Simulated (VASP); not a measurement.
# LiF (C222) in VASP: a series of runs

The runs below take LiF through single point, relaxation of cell and atoms, with PBE.

Program: VASP 6.6.1. These are calculated values, not measurements. Logs are shortened: lines on timing, memory, paths and dates and some standing lists are left out, and cuts for length are marked.

### Step 1. The cell of the first run

It takes space group C222 (No. 21, orthorhombic). The conventional cell has a = 2.961 Å, b = 5.136 Å, c = 7.363 Å, α = 90.00°, β = 90.00°, γ = 90.00°. Li (site symmetry 2) has 4 F at 1.92 Å within 2.6 Å. Li (site symmetry 222) has 4 F at 1.92 Å within 2.6 Å. F (site symmetry 2) has 4 Li at 1.92 Å within 2.6 Å. F (site symmetry 222) has 4 Li at 1.92 Å within 2.6 Å.

### Step 2. Single point, PBE

INCAR reads:

```
SYSTEM = LiF
ALGO     = Normal         ! electronic algorithm
EDIFF    = 1E-6           ! SCF threshold, eV
ENCUT    = 520            ! plane-wave cutoff, eV
GGA      = PE             ! functional
ISIF     = 2              ! what is computed and relaxed
ISMEAR   = 0              ! smearing method
LASPH    = .TRUE.         ! aspherical terms in the spheres
LCHARG   = .FALSE.        ! write CHGCAR
LREAL    = .FALSE.        ! projectors in reciprocal space
LWAVE    = .FALSE.        ! write WAVECAR
NBANDS   = 42             ! bands
NELM     = 60             ! most SCF steps
PREC     = Accurate       ! precision mode
SIGMA    = 0.1            ! smearing width, eV
```

KPOINTS reads:

```
k-points
0
G
  6 6 1
  0 0 0
```

POSCAR reads:

```
LiF
1.0
   -2.9609439652      0.0000000000      0.0000000000
    1.4804719826     -2.5679745350      0.0000000000
    0.0000000000      0.0000000000     14.7260970134
Li F
6 6
Direct
    0.5000000000      0.5000000000      0.1666856203
    0.5000000000      0.5000000000      0.6666856203
    0.0000000000      0.5000000000      0.3333143797
    0.0000000000      0.5000000000      0.8333143797
    0.5000000000      1.0000000000      0.0000000000
    0.5000000000      1.0000000000      0.5000000000
    0.0000000000      0.5000000000      0.0833264686
    0.0000000000      0.5000000000      0.5833264686
    0.5000000000      0.5000000000      0.4166735314
    0.5000000000      0.5000000000      0.9166735314
    0.0000000000      0.0000000000      0.2500000000
    0.0000000000      0.0000000000      0.7500000000
```

Potentials or basis: VASP PAW PBE potentials, release 64 (Li_sv, F).

On the command line:

```
$ cat potpaw_PBE.64/Li_sv/POTCAR potpaw_PBE.64/F/POTCAR > POTCAR
$ mpirun -np 1 vasp_std > vasp.out
```

OUTCAR:

```text
SYSTEM = LiF
   EDIFF = 1E-6
   ENCUT = 520
   GGA = PE
   ISIF = 2
   ISMEAR = 0
   LASPH = .TRUE.
   LREAL = .FALSE.
   NELM = 60
   PREC = Accurate

 ion  position               nearest neighbor table
   1  0.500  0.500  0.167-   7 1.92   7 1.92  11 1.92  11 1.92
   2  0.500  0.500  0.667-   8 1.92   8 1.92  12 1.92  12 1.92
   3  0.000  0.500  0.333-   9 1.92   9 1.92  11 1.92  11 1.92
   4  0.000  0.500  0.833-  10 1.92  10 1.92  12 1.92  12 1.92
   5  0.500  0.000  0.000-   7 1.92  10 1.92  10 1.92   7 1.92
   6  0.500  0.000  0.500-   8 1.92   9 1.92   9 1.92   8 1.92
   7  0.000  0.500  0.083-   1 1.92   1 1.92   5 1.92   5 1.92
   8  0.000  0.500  0.583-   2 1.92   2 1.92   6 1.92   6 1.92
   9  0.500  0.500  0.417-   3 1.92   3 1.92   6 1.92   6 1.92
  10  0.500  0.500  0.917-   4 1.92   4 1.92   5 1.92   5 1.92
  11  0.000  0.000  0.250-   1 1.92   3 1.92   3 1.92   1 1.92
  12  0.000  0.000  0.750-   2 1.92   4 1.92   4 1.92   2 1.92

  LATTYP: Found a base centered orthorhombic cell.
 ALAT       =     2.9609439652
 B/A-ratio  =     1.7345647639
 C/A-ratio  =     4.9734467070

  Lattice vectors:

 A1 = (  -1.4804719826,   2.5679745350,   0.0000000000)
 A2 = (  -1.4804719826,  -2.5679745350,   0.0000000000)
 A3 = (   0.0000000000,   0.0000000000,  14.7260970134)

Analysis of symmetry for initial positions (statically):
=====================================================================
 Subroutine PRICEL returns following result:

  LATTYP: Found a base centered orthorhombic cell.
 ALAT       =     2.9609439652
 B/A-ratio  =     1.7345647639
 C/A-ratio  =     2.4867233535

  Lattice vectors:

 A1 = (  -1.4804719826,   2.5679745350,   0.0000000000)
 A2 = (  -1.4804719826,  -2.5679745350,   0.0000000000)
 A3 = (   0.0000000000,   0.0000000000,   7.3630485067)

   2 primitive cells build up your supercell.

 Routine SETGRP: Setting up the symmetry group for a
 base centered orthorhombic supercell.

 Subroutine GETGRP returns: Found  4 space group operations
 (whereof  4 operations were pure point group operations)
 out of a pool of  8 trial point group operations.

The static configuration has the point symmetry D_2 .

Analysis of symmetry for dynamics (positions and initial velocities):
=====================================================================
 Subroutine PRICEL returns following result:

  LATTYP: Found a base centered orthorhombic cell.
 ALAT       =     2.9609439652
 B/A-ratio  =     1.7345647639
 C/A-ratio  =     2.4867233535

  Lattice vectors:

 A1 = (  -1.4804719826,   2.5679745350,   0.0000000000)
 A2 = (  -1.4804719826,  -2.5679745350,   0.0000000000)
 A3 = (   0.0000000000,   0.0000000000,   7.3630485067)

   2 primitive cells build up your supercell.

 Routine SETGRP: Setting up the symmetry group for a
 base centered orthorhombic supercell.

 Subroutine GETGRP returns: Found  4 space group operations
 (whereof  4 operations were pure point group operations)
 out of a pool of  8 trial point group operations.

The dynamic configuration has the point symmetry D_2 .

 Subroutine INISYM returns: Found  4 space group operations
 (whereof  4 operations are pure point group operations),
 and found     2 'primitive' translations

----------------------------------------------------------------------------------------

                                     Primitive cell

  volume of cell :      55.9859

  direct lattice vectors                    reciprocal lattice vectors
    -1.480471983  2.567974535  0.000000000    -0.337730133  0.194705981  0.000000000
    -1.480471983 -2.567974535  0.000000000    -0.337730133 -0.194705981  0.000000000
     0.000000000  0.000000000  7.363048507     0.000000000  0.000000000  0.135813311

  length of vectors
     2.964167759  2.964167759  7.363048507     0.389835942  0.389835942  0.135813311

  position of ions in fractional coordinates (direct lattice)
     0.000000000  0.500000000  0.333371241
     0.500000000  1.000000000  0.666628759
     0.500000000  0.500000000  0.000000000
     0.500000000  1.000000000  0.166652937
     0.000000000  0.500000000  0.833347063
     0.000000000  0.000000000  0.500000000

  ion indices of the primitive-cell ions
   primitive index   ion index
                 1           1
                 2           3
                 3           5
                 4           7
                 5           9
                 6          11

----------------------------------------------------------------------------------------

 KPOINTS: k-points

Automatic generation of k-mesh.
 Grid dimensions read from file:
 generate k-points for:    6    6    1

 Generating k-lattice:

  Cartesian coordinates                     Fractional coordinates (reciprocal lattice)
    -0.056288356 -0.032450997  0.000000000     0.166666667  0.000000000  0.000000000
     0.000000000 -0.064901994  0.000000000     0.000000000  0.166666667  0.000000000
     0.000000000  0.000000000  0.067906656     0.000000000  0.000000000  1.000000000

  Length of vectors
     0.064972657  0.064901994  0.067906656

  Shift w.r.t. Gamma in fractional coordinates (k-lattice)
     0.000000000  0.000000000  0.000000000

 Subroutine IBZKPT returns following result:
 ===========================================

 Found     13 irreducible k-points:

 Following reciprocal coordinates:
            Coordinates               Weight
  0.000000  0.000000  0.000000      1.000000
  0.166667  0.000000  0.000000      4.000000
  0.333333 -0.000000  0.000000      4.000000
  0.500000  0.000000  0.000000      2.000000
  0.000000  0.166667  0.000000      2.000000
  0.166667  0.166667  0.000000      4.000000
  0.333333  0.166667  0.000000      4.000000
  0.500000  0.166667  0.000000      4.000000
 -0.333333  0.166667  0.000000      2.000000
  0.000000  0.333333  0.000000      2.000000
  0.166667  0.333333  0.000000      4.000000
  0.333333  0.333333  0.000000      2.000000
  0.000000  0.500000  0.000000      1.000000
   k-points           NKPTS =     13   k-points in BZ     NKDIM =     13   number of bands    NBANDS=     42
   number of dos      NEDOS =    301   number of ions     NIONS =     12
   total plane-waves  NPLWV =  64512
   dimension x,y,z NGX =    24 NGY =   24 NGZ =  112
   dimension x,y,z NGXF=    48 NGYF=   48 NGZF=  224
   ions per type =               6   6
   NGX,Y,Z   is equivalent  to a cutoff of  13.48, 13.46, 12.64 a.u.
   NGXF,Y,Z  is equivalent  to a cutoff of  26.95, 26.92, 25.29 a.u.
 SYSTEM =  LiF
   PREC   = accura    normal or accurate (medium, high low for compatibility)
   ISTART =      0    job   : 0-new  1-cont  2-samecut
   ICHARG =      2    charge: 1-file 2-atom 10-const
   ISPIN  =      1    spin polarized calculation?
   LNONCOLLINEAR =      F non collinear calculations
   LSORBIT =      F    spin-orbit coupling
   LASPH  =      T    aspherical Exc in radial PAW
   ENCUT  =  520.0 eV  38.22 Ry    6.18 a.u.   5.51  5.51 27.38*2*pi/ulx,y,z
   NELM   =     60;   NELMIN=  2; NELMDL= -5     # of ELM steps
   EDIFF  = 0.1E-05   stopping-criterion for ELM
   LREAL  =      F    real-space projection
   EDIFFG = 0.1E-04   stopping-criterion for IOM
   NSW    =      0    number of steps for IOM
   IBRION =     -1    ionic relax: 0-MD 1-quasi-New 2-CG
   NFREE  =      0    steps in history (QN), initial steepest desc. (CG)
   ISIF   =      2    stress and relaxation
   ISYM   =      2    0-nonsym 1-usesym 2-fastsym
   POTIM  = 0.5000    time-step for ionic-motion
   TEBEG  =    0.0;   TEEND  =   0.0 temperature during run
   PSTRESS=    0.0 pullay stress
   NELECT =      60.0000    total number of electrons
   NUPDOWN=      -1.0000    fix difference up-down
   EMIN   =  10.00;   EMAX   =-10.00  energy-range for DOS
   EFERMI =   0.00;   METHOD = LEGACY
   ISMEAR =     0;   SIGMA  =   0.10  broadening in eV -4-tet -1-fermi 0-gaus
   EFERMI_NEDOS =   21; number of points for ismear=-14 and -15
   IALGO  =     38    algorithm
   IMIX   =      4    mixing-type and parameters
     AMIX     =   0.40;   BMIX     =  1.00
     AMIX_MAG =   1.60;   BMIX_MAG =  1.00
  volume/ion in A,a.u.               =       9.33        62.97
  Fermi-wavevector in a.u.,A,eV,Ry     =   1.329706  2.512781 24.056718  1.768119
  Thomas-Fermi vector in A             =   2.458848
   LORBIT       =      0    0 simple, 1 ext, 2 COOP (PROOUT), +10 PAW based schemes
   GGA     = PE    functional components
   LHFCALC =     F    Hartree Fock is set to
   AEXX    =    0.0000 exact exchange contribution
   IVDW    =     0    specifies the selected vdW correction
   LEPSILON=     F    determine dielectric tensor
   LRPA    =     F    only Hartree local field effects (RPA)
 non-spin polarized calculation
 Gauss-broadening in eV      SIGMA  =   0.10
  energy-cutoff  :      520.00
  volume of cell :      111.97
 maximum number of plane-waves:      3043
 NGX is ok and might be reduce to    24

 number of electron      60.0000060 magnetization

 Free energy of the ion-electron system (eV)
  ---------------------------------------------------
  ext. energy  EPLUGINS =         0.00000000
  ---------------------------------------------------
  free energy    TOTEN  =       -57.12238067 eV

  energy without entropy =      -57.12238067  energy(sigma->0) =      -57.12238067

 E-fermi :  -1.1962     XC(G=0):  -9.2525

 val. band max:       -1.6667394092   @ k =   0.0000   0.0000   0.0000
 cond. band min:       6.0905635443   @ k =   0.0000   0.0000   0.0000
 fundamental gap:      7.7573029535
 Fermi energy:        -1.1961996183

 k-point     1 :       0.0000    0.0000    0.0000
  band No.  band energies     occupation
      1     -42.8355      2.00000
      2     -42.8284      2.00000
      3     -42.8212      2.00000
      4     -42.8065      2.00000
      5     -42.8007      2.00000
      6     -42.7932      2.00000
[... 574 lines left out ...]
     41      13.1199      0.00000
     42      13.3853      0.00000

------------------------ aborting loop because EDIFF is reached ----------------------------------------

  FORCE on cell =-STRESS in cart. coord.  units (eV):
  Direction    XX          YY          ZZ          XY          YZ          ZX
  --------------------------------------------------------------------------------------
  -------------------------------------------------------------------------------------
  Total       -0.1855726     -0.1851468     -0.1363193      0.0000000      0.0000000      0.0000000
  in kB       -2.6553136     -2.6492215     -1.9505600      0.0000000      0.0000000      0.0000000
  external PRESSURE =      -2.4183650 kB  Pullay stress =       0.0000000 kB

 VOLUME and BASIS-vectors are now :
 -----------------------------------------------------------------------------
  energy-cutoff  :      520.00
  volume of cell :      111.97
      direct lattice vectors                 reciprocal lattice vectors
    -2.960943965  0.000000000  0.000000000    -0.337730133 -0.194705981  0.000000000
     1.480471983 -2.567974535  0.000000000     0.000000000 -0.389411961  0.000000000
     0.000000000  0.000000000 14.726097013     0.000000000  0.000000000  0.067906656

 POSITION                                       TOTAL-FORCE (eV/Angst)
 -----------------------------------------------------------------------------------
     -0.74024     -1.28399      2.45463        -0.000000      0.000000      0.000629
     -0.74024     -1.28399      9.81768        -0.000000      0.000000      0.000629
      0.74024     -1.28399      4.90842        -0.000000      0.000000     -0.000629
      0.74024     -1.28399     12.27147         0.000000      0.000000     -0.000629
     -1.48047      0.00000      0.00000         0.000000     -0.000000     -0.000000
     -1.48047      0.00000      7.36305        -0.000000     -0.000000     -0.000000
      0.74024     -1.28399      1.22707         0.000000      0.000000     -0.000203
      0.74024     -1.28399      8.59012         0.000000      0.000000     -0.000203
     -0.74024     -1.28399      6.13597         0.000000     -0.000000      0.000203
     -0.74024     -1.28399     13.49902         0.000000     -0.000000      0.000203
      0.00000      0.00000      3.68152        -0.000000     -0.000000     -0.000000
      0.00000      0.00000     11.04457        -0.000000     -0.000000     -0.000000
 -----------------------------------------------------------------------------------
    total drift:                               -0.000002     -0.000001     -0.000001

  FREE ENERGIE OF THE ION-ELECTRON SYSTEM (eV)
  ---------------------------------------------------
  free  energy   TOTEN  =       -57.1223806686 eV

  energy  without entropy=      -57.1223806686  energy(sigma->0) =      -57.12238067
```

Run time: 75 s. Hardware: 1 thread of Intel Xeon Platinum 8259CL at 2.50GHz (Skylake/Cascade Lake), shared host; peak memory 0.23 GiB.

What came out:

```yaml
Free_energy: -57.1224 eV
Band_gap_on_the_k_mesh: 7.76 eV
```

Levels at points of the mesh, in eV from the valence-band top:
```tsv
k point	band 27	band 28	band 29	band 30	band 31	band 32	band 33	band 34
(0.00, 0.00, 0.00)	-0.08	-0.07	-0.03	0.00	7.76	8.46	8.48	9.74
(0.50, 0.00, 0.00)	-0.49	-0.47	-0.34	-0.33	10.63	10.69	10.96	10.97
(0.00, 0.50, 0.00)	-0.50	-0.43	-0.37	-0.23	10.18	10.19	12.04	12.07
```

Caveat: the k points lie up to 0.43 Å⁻¹ apart; the cutoff is under 1.25 times the usual one of these potentials, so pressure, stress and relaxed cells hold a basis-set (Pulay) error.

[end of part 1 of 2]
